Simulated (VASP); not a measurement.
# WSe2 in VASP: a series of runs

The runs below take WSe2 through single point, with r2SCAN, PBE.

Everything below comes from runs of VASP 6.6.1. Logs are shortened: lines on timing, memory, paths and dates and some standing lists are left out, and cuts for length are marked.

### 1 The cell of the first run

The cell holds a slab with vacuum, 3 atoms: a = 3.248 Å, b = 3.298 Å, c = 31.238 Å, α = 90.00°, β = 90.00°, γ = 119.50°.

### 2 Single point, r2SCAN (uniaxial x strain -2.0%)

POSCAR

```
WSe2
1.0
    3.2481338197      0.0000000000      0.0000000000
   -1.6240669099      2.8703738804      0.0000000000
    0.0000000000      0.0000000000     31.2377754424
W Se
1 2
Direct
    0.3341465025      0.6682930050      0.2881127056
    0.6662600821      0.3325201641      0.3416617457
    0.6662600821      0.3325201641      0.2345636655
```

INCAR.step1

```
SYSTEM = WSe2
PREC = Accurate
ENCUT = 520
ISMEAR = 0
SIGMA = 0.01
LREAL = .FALSE.
LASPH = .TRUE.
NELM = 100
LDIPOL = .TRUE.
IDIPOL = 3
DIPOL = 0.5 0.5 0.288
NBANDS = 20
GGA = PE
ALGO = Normal
EDIFF = 1E-4
LWAVE = .TRUE.
LCHARG = .FALSE.
```

INCAR.step2

```
SYSTEM = WSe2
PREC = Accurate
ENCUT = 520
EDIFF = 1E-6
ISMEAR = 0
SIGMA = 0.01
LREAL = .FALSE.
LASPH = .TRUE.
NELM = 100
ALGO = Normal
ISIF = 2
LWAVE = .FALSE.
LCHARG = .FALSE.
LDIPOL = .TRUE.
IDIPOL = 3
DIPOL = 0.5 0.5 0.288
METAGGA = R2SCAN
LMIXTAU = .TRUE.
NBANDS = 20
ISTART = 1
```

KPOINTS

```
Automatic mesh
0
G
  12 12 1
  0 0 0
```

Potentials or basis: VASP PAW PBE potentials, release 64 (W_sv, Se).

Run with:

```sh
$ cat potpaw_PBE.64/W_sv/POTCAR potpaw_PBE.64/Se/POTCAR > POTCAR
$ cp INCAR.step1 INCAR
$ mpirun -np 1 vasp_std > vasp.out
$ cp INCAR.step2 INCAR
$ mpirun -np 1 vasp_std > vasp.out
```

OUTCAR:

```text
SYSTEM = WSe2
   PREC = Accurate
   ENCUT = 520
   EDIFF = 1E-6
   ISMEAR = 0
   LREAL = .FALSE.
   LASPH = .TRUE.
   NELM = 100
   ISIF = 2
   METAGGA = R2SCAN
   ISTART = 1

 ion  position               nearest neighbor table
   1  0.334  0.668  0.288-   2 2.52   3 2.52   2 2.52   3 2.52   2 2.54   3 2.54
   2  0.666  0.333  0.342-   1 2.52   1 2.52   1 2.54
   3  0.666  0.333  0.235-   1 2.52   1 2.52   1 2.54

  LATTYP: Found a base centered orthorhombic cell.
 ALAT       =     3.2481338197
 B/A-ratio  =     1.7673987833
 C/A-ratio  =     9.6171454676

  Lattice vectors:

 A1 = (   1.6240669099,  -2.8703738804,   0.0000000000)
 A2 = (   1.6240669098,   2.8703738804,   0.0000000000)
 A3 = (   0.0000000000,   0.0000000000,  31.2377754424)

Analysis of symmetry for initial positions (statically):
=====================================================================
 Subroutine PRICEL returns:
 Original cell was already a primitive cell.

 Routine SETGRP: Setting up the symmetry group for a
 base centered orthorhombic supercell.

 Subroutine GETGRP returns: Found  4 space group operations
 (whereof  2 operations were pure point group operations)
 out of a pool of  8 trial point group operations.

The static configuration has the point symmetry C_1h.
 The point group associated with its full space group is C_2v.

Analysis of symmetry for dynamics (positions and initial velocities):
=====================================================================
 Subroutine PRICEL returns:
 Original cell was already a primitive cell.

 Routine SETGRP: Setting up the symmetry group for a
 base centered orthorhombic supercell.

 Subroutine GETGRP returns: Found  4 space group operations
 (whereof  2 operations were pure point group operations)
 out of a pool of  8 trial point group operations.

The dynamic configuration has the point symmetry C_1h.
 The point group associated with its full space group is C_2v.

 Subroutine INISYM returns: Found  4 space group operations
 (whereof  2 operations are pure point group operations),
 and found     1 'primitive' translations

----------------------------------------------------------------------------------------

                                     Primitive cell

  volume of cell :     291.2410

  direct lattice vectors                    reciprocal lattice vectors
     3.248133820  0.000000000  0.000000000     0.307869089  0.174193335  0.000000000
    -1.624066910  2.870373880  0.000000000     0.000000000  0.348386671  0.000000000
     0.000000000  0.000000000 31.237775442     0.000000000  0.000000000  0.032012523

  length of vectors
     3.248133820  3.297975067 31.237775442     0.353732518  0.348386671  0.032012523

  position of ions in fractional coordinates (direct lattice)
     0.334146502  0.668293005  0.288112706
     0.666260082  0.332520164  0.341661746
     0.666260082  0.332520164  0.234563665

  ion indices of the primitive-cell ions
   primitive index   ion index
                 1           1
                 2           2
                 3           3

----------------------------------------------------------------------------------------

 KPOINTS: Automatic mesh

Automatic generation of k-mesh.
 Grid dimensions read from file:
 generate k-points for:   12   12    1

 Generating k-lattice:

  Cartesian coordinates                     Fractional coordinates (reciprocal lattice)
     0.025655757  0.014516111  0.000000000     0.083333333  0.000000000  0.000000000
     0.000000000  0.029032223  0.000000000     0.000000000  0.083333333  0.000000000
     0.000000000  0.000000000  0.032012523     0.000000000  0.000000000  1.000000000

  Length of vectors
     0.029477710  0.029032223  0.032012523

  Shift w.r.t. Gamma in fractional coordinates (k-lattice)
     0.000000000  0.000000000  0.000000000

 Subroutine IBZKPT returns following result:
 ===========================================

 Found     43 irreducible k-points:

 Following reciprocal coordinates:
            Coordinates               Weight
  0.000000  0.000000  0.000000      1.000000
  0.083333  0.000000  0.000000      4.000000
  0.166667 -0.000000  0.000000      4.000000
  0.250000  0.000000  0.000000      4.000000
  0.333333  0.000000  0.000000      4.000000
  0.416667  0.000000  0.000000      4.000000
[... 16 lines left out ...]
  0.333333  0.166667  0.000000      4.000000
  0.416667  0.166667  0.000000      4.000000
 [... further k-points ...]
   k-points           NKPTS =     43   k-points in BZ     NKDIM =     43   number of bands    NBANDS=     20
   number of dos      NEDOS =    301   number of ions     NIONS =      3
   total plane-waves  NPLWV = 161280
   dimension x,y,z NGX =    24 NGY =   28 NGZ =  240
   dimension x,y,z NGXF=    48 NGYF=   56 NGZF=  480
   ions per type =               1   2
   NGX,Y,Z   is equivalent  to a cutoff of  12.28, 14.11, 12.77 a.u.
   NGXF,Y,Z  is equivalent  to a cutoff of  24.57, 28.23, 25.55 a.u.
 SYSTEM =  WSe2
   PREC   = accura    normal or accurate (medium, high low for compatibility)
   ISTART =      1    job   : 0-new  1-cont  2-samecut
   ICHARG =      0    charge: 1-file 2-atom 10-const
   ISPIN  =      1    spin polarized calculation?
   LNONCOLLINEAR =      F non collinear calculations
   LSORBIT =      F    spin-orbit coupling
   LASPH  =      T    aspherical Exc in radial PAW
   ENCUT  =  520.0 eV  38.22 Ry    6.18 a.u.   6.04  6.13 58.08*2*pi/ulx,y,z
   NELM   =    100;   NELMIN=  2; NELMDL=  0     # of ELM steps
   EDIFF  = 0.1E-05   stopping-criterion for ELM
   LREAL  =      F    real-space projection
   EDIFFG = 0.1E-04   stopping-criterion for IOM
   NSW    =      0    number of steps for IOM
   IBRION =     -1    ionic relax: 0-MD 1-quasi-New 2-CG
   NFREE  =      0    steps in history (QN), initial steepest desc. (CG)
   ISIF   =      2    stress and relaxation
   ISYM   =      2    0-nonsym 1-usesym 2-fastsym
   POTIM  = 0.5000    time-step for ionic-motion
   TEBEG  =    0.0;   TEEND  =   0.0 temperature during run
   PSTRESS=    0.0 pullay stress
   NELECT =      26.0000    total number of electrons
   NUPDOWN=      -1.0000    fix difference up-down
   EMIN   =  10.00;   EMAX   =-10.00  energy-range for DOS
   EFERMI =   0.00;   METHOD = LEGACY
   ISMEAR =     0;   SIGMA  =   0.01  broadening in eV -4-tet -1-fermi 0-gaus
   EFERMI_NEDOS =   21; number of points for ismear=-14 and -15
   IALGO  =     38    algorithm
   IMIX   =      4    mixing-type and parameters
     AMIX     =   0.40;   BMIX     =  1.00
     AMIX_MAG =   1.60;   BMIX_MAG =  1.00
  volume/ion in A,a.u.               =      97.08       655.13
  Fermi-wavevector in a.u.,A,eV,Ry     =   0.731670  1.382655  7.283752  0.535341
  Thomas-Fermi vector in A             =   1.823944
   LORBIT       =      0    0 simple, 1 ext, 2 COOP (PROOUT), +10 PAW based schemes
   METAGGA = R2SCAN    functional components
   LHFCALC =     F    Hartree Fock is set to
   AEXX    =    0.0000 exact exchange contribution
   IVDW    =     0    specifies the selected vdW correction
   LEPSILON=     F    determine dielectric tensor
   LRPA    =     F    only Hartree local field effects (RPA)
 non-spin polarized calculation
 Gauss-broadening in eV      SIGMA  =   0.01
  energy-cutoff  :      520.00
  volume of cell :      291.24
 maximum number of plane-waves:      7914
   NGX = 13   NGY = 13   NGZ =117

 number of electron      26.0000000 magnetization

 dipolmoment           0.000000      0.000000      0.000008 electrons x Angstroem

 Free energy of the ion-electron system (eV)
  ---------------------------------------------------
  ext. energy  EPLUGINS =         0.00000000
  ---------------------------------------------------
  free energy    TOTEN  =       -81.73300803 eV

  energy without entropy =      -81.73300803  energy(sigma->0) =      -81.73300803

 E-fermi :  -2.7384     XC(G=0):  -2.6385

 val. band max:       -2.9737683481   @ k =   0.3333   0.3333   0.0000
 cond. band min:      -1.1996850839   @ k =   0.3333   0.3333   0.0000
 fundamental gap:      1.7740832642
 Fermi energy:        -2.7383607296

 k-point     1 :       0.0000    0.0000    0.0000
  band No.  band energies     occupation
      1     -78.9449      2.00000
      2     -42.5477      2.00000
      3     -42.4288      2.00000
      4     -42.3920      2.00000
      5     -18.4746      2.00000
      6     -17.1222      2.00000
[... 12 lines left out ...]
     19       2.2741      0.00000
     20       2.3312      0.00000

 k-point     2 :       0.0833    0.0000    0.0000
  band No.  band energies     occupation
      1     -78.9440      2.00000
      2     -42.5442      2.00000
      3     -42.4367      2.00000
      4     -42.4062      2.00000
      5     -18.3622      2.00000
      6     -17.0656      2.00000
[... 12 lines left out ...]
     19       2.4091      0.00000
     20       2.5067      0.00000

 k-point     3 :       0.1667   -0.0000    0.0000
  band No.  band energies     occupation
      1     -78.9416      2.00000
      2     -42.5347      2.00000
      3     -42.4722      2.00000
      4     -42.4311      2.00000
      5     -18.0395      2.00000
      6     -16.9035      2.00000
[... 12 lines left out ...]
     19       2.8052      0.00000
     20       2.9302      0.00000

 k-point     4 :       0.2500    0.0000    0.0000
  band No.  band energies     occupation
      1     -78.9384      2.00000
      2     -42.5348      2.00000
      3     -42.5216      2.00000
      4     -42.4504      2.00000
      5     -17.5538      2.00000
      6     -16.6617      2.00000
[... 12 lines left out ...]
     19       3.4457      0.00000
     20       3.5400      0.00000

 k-point     5 :       0.3333    0.0000    0.0000
  band No.  band energies     occupation
      1     -78.9352      2.00000
      2     -42.5991      2.00000
      3     -42.5085      2.00000
      4     -42.4670      2.00000
      5     -16.9945      2.00000
      6     -16.3900      2.00000
[... 12 lines left out ...]
     19       4.1930      0.00000
     20       4.2517      0.00000

 k-point     6 :       0.4167    0.0000    0.0000
  band No.  band energies     occupation
      1     -78.9328      2.00000
      2     -42.6461      2.00000
      3     -42.4989      2.00000
      4     -42.4788      2.00000
      5     -16.5134      2.00000
      6     -16.1661      2.00000
[... 12 lines left out ...]
     19       4.5197      0.00000
     20       4.5969      0.00000

 k-point     7 :       0.5000    0.0000    0.0000
  band No.  band energies     occupation
      1     -78.9320      2.00000
      2     -42.6633      2.00000
      3     -42.4953      2.00000
      4     -42.4831      2.00000
      5     -16.3151      2.00000
      6     -16.0776      2.00000
[... 12 lines left out ...]
     19       4.6378      0.00000
     20       4.7690      0.00000
[... 277 lines left out ...]
 k-point    20 :       0.0833    0.1667    0.0000
  band No.  band energies     occupation
      1     -78.9401      2.00000
      2     -42.5276      2.00000
      3     -42.5250      2.00000
      4     -42.4219      2.00000
      5     -17.7625      2.00000
      6     -16.7772      2.00000
[... 12 lines left out ...]
     19       3.1747      0.00000
     20       3.3055      0.00000

 k-point    21 :       0.1667    0.1667    0.0000
  band No.  band energies     occupation
      1     -78.9373      2.00000
      2     -42.5648      2.00000
      3     -42.5164      2.00000
      4     -42.4520      2.00000
      5     -17.3181      2.00000
      6     -16.5581      2.00000
[... 12 lines left out ...]
     19       3.8074      0.00000
     20       3.9305      0.00000

 k-point    22 :       0.2500    0.1667    0.0000
  band No.  band energies     occupation
      1     -78.9345      2.00000
      2     -42.6028      2.00000
      3     -42.5049      2.00000
      4     -42.4851      2.00000
      5     -16.8079      2.00000
      6     -16.3075      2.00000
[... 12 lines left out ...]
     19       4.4586      0.00000
     20       4.6375      0.00000

 k-point    23 :       0.3333    0.1667    0.0000
  band No.  band energies     occupation
      1     -78.9323      2.00000
      2     -42.6311      2.00000
      3     -42.5101      2.00000
      4     -42.4963      2.00000
      5     -16.3712      2.00000
      6     -16.0955      2.00000
[... 12 lines left out ...]
     19       5.1506      0.00000
     20       5.4754      0.00000

 k-point    24 :       0.4167    0.1667    0.0000
  band No.  band energies     occupation
      1     -78.9314      2.00000
      2     -42.6424      2.00000
      3     -42.5205      2.00000
      4     -42.4928      2.00000
      5     -16.1831      2.00000
      6     -16.0027      2.00000
[... 12 lines left out ...]
     19       5.4761      0.00000
     20       6.0051      0.00000

 [... further k-points ...]

------------------------ aborting loop because EDIFF is reached ----------------------------------------

 vacuum level on the upper side and lower side of the slab       (xc-potential included)         0.003         0.005

  FORCE on cell =-STRESS in cart. coord.  units (eV):
  Direction    XX          YY          ZZ          XY          YZ          ZX
  --------------------------------------------------------------------------------------
  -------------------------------------------------------------------------------------
  Total        1.7550255      0.4213132      0.1409811     -0.0000000      0.0000000      0.0000000
  in kB        9.6547610      2.3177319      0.7755664     -0.0000000      0.0000000      0.0000000
  external PRESSURE =       4.2493531 kB  Pullay stress =       0.0000000 kB

 VOLUME and BASIS-vectors are now :
 -----------------------------------------------------------------------------
  energy-cutoff  :      520.00
  volume of cell :      291.24
      direct lattice vectors                 reciprocal lattice vectors
     3.248133820  0.000000000  0.000000000     0.307869089  0.174193335  0.000000000
    -1.624066910  2.870373880  0.000000000     0.000000000  0.348386671  0.000000000
     0.000000000  0.000000000 31.237775442     0.000000000  0.000000000  0.032012523

 POSITION                                       TOTAL-FORCE (eV/Angst)
 -----------------------------------------------------------------------------------
     -0.00000      1.91825      9.00000        -0.000000      0.001471      0.000000
      1.62407      0.95446     10.67275         0.000000     -0.000735      0.047143
      1.62407      0.95446      7.32725         0.000000     -0.000735     -0.047143
 -----------------------------------------------------------------------------------
    total drift:                               -0.000002      0.000027      0.000127

  FREE ENERGIE OF THE ION-ELECTRON SYSTEM (eV)
  ---------------------------------------------------
  free  energy   TOTEN  =       -81.7330080296 eV

  energy  without entropy=      -81.7330080296  energy(sigma->0) =      -81.73300803

 vacuum level on the upper side and lower side of the slab         2.311         2.312
```

Run time: 31 min. Hardware: 1 thread of Oxide Virtual Turin-like, shared host; peak memory 0.56 GiB.

Results:

```yaml
Free_energy: -81.7330 eV
Largest_force: 0.047 eV/Å
Band_gap_on_the_k_mesh: 1.77 eV
```

Forces on the atoms (eV/Å):
```
W    0.000  0.001  0.000
Se   0.000 -0.001  0.047
Se   0.000 -0.001 -0.047
```

Caveat: the cell differs from its parent crystal (uniaxial x strain -2.0%); the PAW data sets were made with another functional, which shifts forces and pressure a little; spin-orbit coupling is left out, which moves the levels of the heavy elements.

### 3 Single point, PBE (shear xy strain +2.0%)

INCAR

```
ALGO = Normal
DIPOL = 0.5 0.5 0.288
EDIFF = 1E-6
ENCUT = 520
GGA = PE
IDIPOL = 3
ISIF = 2
ISMEAR = -1
LASPH = True
LCHARG = False
LDIPOL = True
LREAL = False
LWAVE = False
NBANDS = 20
NELM = 80
PREC = Accurate
SIGMA = 0.02
```

KPOINTS

```
k-points
0
Gamma
  12 12 1
```

POSCAR

```
WSe2
1.0
    3.3144222650      0.0331442227      0.0000000000
   -1.6285073937      2.8538017691      0.0000000000
    0.0000000000      0.0000000000     31.2377754424
W Se
1 2
Direct
    0.3319479506      0.6667135215      0.2881127056
    0.6673593581      0.3333099059      0.3412810699
    0.6673593581      0.3333099059      0.2349443413
```

Potentials or basis: VASP PAW PBE potentials, release 64 (W_sv, Se).

Run with:

```sh
$ cat potpaw_PBE.64/W_sv/POTCAR potpaw_PBE.64/Se/POTCAR > POTCAR
$ mpirun -np 1 vasp_std > vasp.out
```

Run time: 20 min. Hardware: 1 thread of Oxide Virtual Turin-like, shared host; peak memory 0.68 GiB.

The run converged. Its results:

* Free energy: -21.6088 eV
* Largest force: 0.386 eV/Å
* Band gap on the k mesh: 1.53 eV

Forces in eV/Å, atoms in the order of the input:
```
W   -0.022  0.001  0.000
Se   0.011  0.000  0.386
Se   0.011  0.000 -0.386
```

Levels at points of the mesh, in eV from the valence-band top:
```
           k point  band 9  band 10  band 11  band 12  band 13  band 14  band 15  band 16  band 17  band 18
(0.00, 0.00, 0.00)   -2.30    -2.11    -1.35    -1.21    -0.27     2.88     3.00     3.05     3.24     4.27
(0.50, 0.00, 0.00)   -4.19    -2.90    -2.12    -1.03    -0.85     2.34     2.74     3.78     4.35     4.50
(0.00, 0.50, 0.00)   -4.18    -3.03    -2.07    -0.98    -0.96     2.33     2.78     3.74     4.39     4.45
(0.50, 0.50, 0.00)   -4.17    -3.15    -2.03    -1.10    -0.92     2.37     2.78     3.70     4.40     4.43
```

Caveat: the cell differs from its parent crystal (shear xy strain +2.0%); spin-orbit coupling is left out, which moves the levels of the heavy elements.
